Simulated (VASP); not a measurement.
# Sr (Fm-3m) in VASP: elastic constants with PBEsol

Aim: the elastic constants of Sr with PBEsol.

All numbers are computed with VASP 6.6.1; they aren't measurements. Logs are shortened: lines on timing, memory, paths and dates and some standing lists are left out, and cuts for length are marked.

**1. The cell of the first run**

The structure is cubic, space group Fm-3m (No. 225). Conventional cell: a = 5.939 Å, b = 5.939 Å, c = 5.939 Å, α = 90.00°, β = 90.00°, γ = 90.00°. Sr (site symmetry m-3m) has 12 Sr at 4.20 Å within 5.5 Å.

**2. Elastic constants, PBEsol**

Contents of INCAR:

```
PREC = Accurate
ENCUT = 600
EDIFF = 1E-8
ISMEAR = -1
SIGMA = 0.15
LREAL = F
LASPH = T
NELM = 60
ALGO = Normal
ISIF = 3
LWAVE = F
LCHARG = T
GGA = PS
NBANDS = 11
IBRION = 6
NFREE = 2
POTIM = 0.015
NSW = 1
```

Contents of KPOINTS:

```
regular mesh
0
Gamma
  12 12 12
```

Contents of POSCAR:

```
Sr
1.0
    0.0000000000      2.9695636285      2.9695636285
    2.9695636285      0.0000000000      2.9695636285
    2.9695636285      2.9695636285      0.0000000000
Sr
1
Direct
    0.0000000000      0.0000000000      0.0000000000
```

Potentials or basis: VASP PAW PBE potentials, release 64 (Sr_sv).

Started as:

```console
cat potpaw_PBE.64/Sr_sv/POTCAR > POTCAR
mpirun -np 1 vasp_std > vasp.out
```

OUTCAR:

```text
PREC = Accurate
   ENCUT = 600
   EDIFF = 1E-8
   ISMEAR = -1
   LREAL = F
   LASPH = T
   NELM = 60
   ISIF = 3
   GGA = PS
   IBRION = 6
   NFREE = 2
   POTIM = 0.015
   NSW = 1

 ion  position               nearest neighbor table
   1  0.000  0.000  0.000-

  LATTYP: Found a face centered cubic cell.
 ALAT       =     5.9391272570

  Lattice vectors:

 A1 = (   0.0000000000,   2.9695636285,   2.9695636285)
 A2 = (   2.9695636285,   0.0000000000,   2.9695636285)
 A3 = (   2.9695636285,   2.9695636285,   0.0000000000)

Analysis of symmetry for initial positions (statically):
=====================================================================
 Subroutine PRICEL returns:
 Original cell was already a primitive cell.

 Routine SETGRP: Setting up the symmetry group for a
 face centered cubic supercell.

 Subroutine GETGRP returns: Found 48 space group operations
 (whereof 48 operations were pure point group operations)
 out of a pool of 48 trial point group operations.

The static configuration has the point symmetry O_h .

Analysis of symmetry for dynamics (positions and initial velocities):
=====================================================================
 Subroutine PRICEL returns:
 Original cell was already a primitive cell.

 Routine SETGRP: Setting up the symmetry group for a
 face centered cubic supercell.

 Subroutine GETGRP returns: Found 48 space group operations
 (whereof 48 operations were pure point group operations)
 out of a pool of 48 trial point group operations.

The dynamic configuration has the point symmetry O_h .

 Subroutine INISYM returns: Found 48 space group operations
 (whereof 48 operations are pure point group operations),
 and found     1 'primitive' translations

----------------------------------------------------------------------------------------

                                     Primitive cell

  volume of cell :      52.3731

  direct lattice vectors                    reciprocal lattice vectors
     0.000000000  2.969563628  2.969563628    -0.168374907  0.168374907  0.168374907
     2.969563628  0.000000000  2.969563628     0.168374907 -0.168374907  0.168374907
     2.969563628  2.969563628  0.000000000     0.168374907  0.168374907 -0.168374907

  length of vectors
     4.199597158  4.199597158  4.199597158     0.291633894  0.291633894  0.291633894

  position of ions in fractional coordinates (direct lattice)
     0.000000000  0.000000000  0.000000000

  ion indices of the primitive-cell ions
   primitive index   ion index
                 1           1

----------------------------------------------------------------------------------------

 KPOINTS: regular mesh

Automatic generation of k-mesh.
 Grid dimensions read from file:
 generate k-points for:   12   12   12

 Generating k-lattice:

  Cartesian coordinates                     Fractional coordinates (reciprocal lattice)
    -0.014031242  0.014031242  0.014031242     0.083333333  0.000000000  0.000000000
     0.014031242 -0.014031242  0.014031242     0.000000000  0.083333333  0.000000000
     0.014031242  0.014031242 -0.014031242     0.000000000  0.000000000  0.083333333

  Length of vectors
     0.024302824  0.024302824  0.024302824

  Shift w.r.t. Gamma in fractional coordinates (k-lattice)
     0.000000000  0.000000000  0.000000000

 Subroutine IBZKPT returns following result:
 ===========================================

 Found     72 irreducible k-points:

 Following reciprocal coordinates:
            Coordinates               Weight
  0.000000  0.000000  0.000000      1.000000
  0.083333  0.000000  0.000000      8.000000
  0.166667  0.000000  0.000000      8.000000
  0.250000  0.000000  0.000000      8.000000
  0.333333  0.000000  0.000000      8.000000
  0.416667  0.000000  0.000000      8.000000
[... 16 lines left out ...]
  0.500000  0.166667  0.000000     24.000000
 -0.416667  0.166667  0.000000     24.000000
 [... further k-points ...]
   k-points           NKPTS =     72   k-points in BZ     NKDIM =     72   number of bands    NBANDS=     11
   number of dos      NEDOS =    301   number of ions     NIONS =      1
[... 26 lines left out ...]
   PSTRESS=    0.0 pullay stress
   NELECT =      10.0000    total number of electrons
   NUPDOWN=      -1.0000    fix difference up-down
   EMIN   =  10.00;   EMAX   =-10.00  energy-range for DOS
   EFERMI =   0.00;   METHOD = LEGACY
   ISMEAR =    -1;   SIGMA  =   0.15  broadening in eV -4-tet -1-fermi 0-gaus
   EFERMI_NEDOS =   21; number of points for ismear=-14 and -15
   IALGO  =     38    algorithm
   IMIX   =      4    mixing-type and parameters
     AMIX     =   0.40;   BMIX     =  1.00
     AMIX_MAG =   1.60;   BMIX_MAG =  1.00
  volume/ion in A,a.u.               =      52.37       353.43
  Fermi-wavevector in a.u.,A,eV,Ry     =   0.942697  1.781439 12.091197  0.888678
  Thomas-Fermi vector in A             =   2.070332
   LORBIT       =      0    0 simple, 1 ext, 2 COOP (PROOUT), +10 PAW based schemes
   GGA     = PS    functional components
   LHFCALC =     F    Hartree Fock is set to
   AEXX    =    0.0000 exact exchange contribution
   IVDW    =     0    specifies the selected vdW correction
   LEPSILON=     F    determine dielectric tensor
   LRPA    =     F    only Hartree local field effects (RPA)
 finite differences with symmetry
 non-spin polarized calculation
  energy-cutoff  :      600.00
  volume of cell :       52.37
 maximum number of plane-waves:      1807
 NGX is ok and might be reduce to    36

--------------------------------------- Ionic step        1  -------------------------------------------

 number of electron      10.0000000 magnetization

 Free energy of the ion-electron system (eV)
  ---------------------------------------------------
  ext. energy  EPLUGINS =         0.00000000
  ---------------------------------------------------
  free energy    TOTEN  =        -1.88603560 eV

  energy without entropy =       -1.79053616  energy(sigma->0) =       -1.83828588

------------------------ aborting loop because EDIFF is reached ----------------------------------------

  FORCE on cell =-STRESS in cart. coord.  units (eV):
  Direction    XX          YY          ZZ          XY          YZ          ZX
  --------------------------------------------------------------------------------------
  -------------------------------------------------------------------------------------
  Total        0.0051158      0.0051158      0.0051158     -0.0000000     -0.0000000     -0.0000000
  in kB        0.1565008      0.1565008      0.1565008     -0.0000000     -0.0000000     -0.0000000
  external PRESSURE =       0.1565008 kB  Pullay stress =       0.0000000 kB
[... 86 lines left out ...]
  FREE ENERGIE OF THE ION-ELECTRON SYSTEM (eV)
  ---------------------------------------------------
  free  energy   TOTEN  =        -1.8853913005 eV

  energy  without entropy=       -1.7904690493  energy(sigma->0) =       -1.83793017

[... ionic steps 4 to 12 ...]

--------------------------------------- Ionic step       13  -------------------------------------------

 number of electron      10.0000000 magnetization

------------------------ aborting loop because EDIFF is reached ----------------------------------------
[... 65 lines left out ...]
--------------------------------------- Ionic step       15  -------------------------------------------

 number of electron      10.0000000 magnetization

 Free energy of the ion-electron system (eV)
  ---------------------------------------------------
  ext. energy  EPLUGINS =         0.00000000
  ---------------------------------------------------
  free energy    TOTEN  =        -1.88603563 eV

  energy without entropy =       -1.79053621  energy(sigma->0) =       -1.83828592

 E-fermi :   1.6213     XC(G=0):  -7.5837

 val. band max:        1.6088832680   @ k =  -0.3333   0.4167   0.1667
 cond. band min:       1.6574511961   @ k =  -0.3333   0.3333   0.1667
 fundamental gap:      0.0485679280
 Fermi energy:         1.6213209944

 k-point     1 :       0.0000    0.0000    0.0000
  band No.  band energies     occupation
      1     -34.7707      2.00000
      2     -16.6635      2.00000
      3     -16.6635      2.00000
      4     -16.6635      2.00000
      5      -2.0706      2.00000
      6       4.0502      0.00000
      7       4.0502      0.00000
      8       4.0502      0.00000
      9       5.6073      0.00000
     10       5.6073      0.00000
     11       8.9277      0.00000
[... 309 lines left out ...]
 k-point    24 :      -0.4167    0.1667    0.0000
  band No.  band energies     occupation
      1     -34.7511      2.00000
      2     -16.8780      2.00000
      3     -16.7384      2.00000
      4     -16.7042      2.00000
      5       0.8760      1.98620
      6       1.7952      0.47767
      7       3.2754      0.00003
      8       4.2296      0.00000
      9       6.3919      0.00000
     10       6.6911      0.00000
     11       7.4181      0.00000

 [... further k-points ...]

------------------------ aborting loop because EDIFF is reached ----------------------------------------

  FORCE on cell =-STRESS in cart. coord.  units (eV):
  Direction    XX          YY          ZZ          XY          YZ          ZX
  --------------------------------------------------------------------------------------
  -------------------------------------------------------------------------------------
  Total        0.0050842      0.0050842      0.0050842      0.0000000      0.0000000     -0.0000000
  in kB        0.1555343      0.1555343      0.1555343      0.0000000      0.0000000     -0.0000000
  external PRESSURE =       0.1555343 kB  Pullay stress =       0.0000000 kB
[... 16 lines left out ...]
  FREE ENERGIE OF THE ION-ELECTRON SYSTEM (eV)
  ---------------------------------------------------
  free  energy   TOTEN  =        -1.8860356289 eV

  energy  without entropy=       -1.7905362055  energy(sigma->0) =       -1.83828592

 INTERNAL STRAIN TENSORS FROM STRAINED CELLS
 ============================================

 INTERNAL STRAIN TENSOR FOR ION    1 for displacements in x,y,z  (eV/Angst):
          X           Y           Z          XY          YZ          ZX
  --------------------------------------------------------------------------------
  x     0.00000     0.00000     0.00000     0.00000    -0.00000     0.00000
  y    -0.00000     0.00000     0.00000    -0.00000    -0.00000     0.00000
  z    -0.00000     0.00000    -0.00000     0.00000     0.00000     0.00000

 INTERNAL STRAIN TENSORS FROM DISPLACED ATOMS
 ============================================

 INTERNAL STRAIN TENSOR FOR ION    1 for displacements in x,y,z  (eV/Angst):
          X           Y           Z          XY          YZ          ZX
  --------------------------------------------------------------------------------
  x     0.00000     0.00000     0.00000     0.00000     0.00000     0.00000
  y     0.00000     0.00000     0.00000     0.00000     0.00000     0.00000
  z     0.00000     0.00000     0.00000     0.00000     0.00000     0.00000

 Eigenvectors and eigenvalues of the dynamical matrix
 ----------------------------------------------------

   1 f  =    0.000000 THz     0.000000 2PiTHz    0.000000 cm-1     0.000000 meV
             X         Y         Z           dx          dy          dz
      0.000000  0.000000  0.000000     0.707107    0.707107    0.000000

   2 f  =    0.000000 THz     0.000000 2PiTHz    0.000000 cm-1     0.000000 meV
             X         Y         Z           dx          dy          dz
      0.000000  0.000000  0.000000     0.707107   -0.707107    0.000000

   3 f  =    0.000000 THz     0.000000 2PiTHz    0.000000 cm-1     0.000000 meV
             X         Y         Z           dx          dy          dz
      0.000000  0.000000  0.000000     0.000000    0.000000    1.000000

--------------------------------------------------------------------------------------------------------

 ELASTIC MODULI CONTR FROM IONIC RELAXATION (kBar)
 Direction    XX          YY          ZZ          XY          YZ          ZX
 --------------------------------------------------------------------------------
 XX           0.0000      0.0000      0.0000      0.0000      0.0000      0.0000
 YY           0.0000      0.0000      0.0000      0.0000      0.0000      0.0000
 ZZ           0.0000      0.0000      0.0000      0.0000      0.0000      0.0000
 XY           0.0000      0.0000      0.0000      0.0000      0.0000      0.0000
 YZ           0.0000      0.0000      0.0000      0.0000      0.0000      0.0000
 ZX           0.0000      0.0000      0.0000      0.0000      0.0000      0.0000
 --------------------------------------------------------------------------------

 TOTAL ELASTIC MODULI (kBar)
 Direction    XX          YY          ZZ          XY          YZ          ZX
 --------------------------------------------------------------------------------
 XX         154.3813    108.2526    108.2526     -0.0000      0.0000     -0.0000
 YY         108.2526    154.3813    108.2526     -0.0000      0.0000      0.0000
 ZZ         108.2526    108.2526    154.3813      0.0000      0.0000     -0.0000
 XY          -0.0000     -0.0000      0.0000    123.1877      0.0000     -0.0000
 YZ           0.0000      0.0000      0.0000      0.0000    123.1877      0.0000
 ZX          -0.0000      0.0000     -0.0000     -0.0000      0.0000    123.1877
 --------------------------------------------------------------------------------
```

It took 30 min on 1 thread of Intel Xeon 8259CL, shared host; peak memory 0.65 GiB.

Results:

```yaml
Elastic_constants_C11_C12_C44: 15, 11, 12 GPa
Voigt_bulk_modulus: 12 GPa
```

Elastic tensor in Voigt notation (GPa, in the Cartesian axes of the cell as first typed):
```
15 11 11  0  0  0
11 15 11  0  0  0
11 11 15  0  0  0
 0  0  0 12  0  0
 0  0  0  0 12  0
 0  0  0  0  0 12
```

Clamped-ion elastic tensor (GPa):
```
15 11 11  0  0  0
11 15 11  0  0  0
11 11 15  0  0  0
 0  0  0 12  0  0
 0  0  0  0 12  0
 0  0  0  0  0 12
```

Caveat: the PAW data sets were made with another functional, which shifts forces and pressure a little.
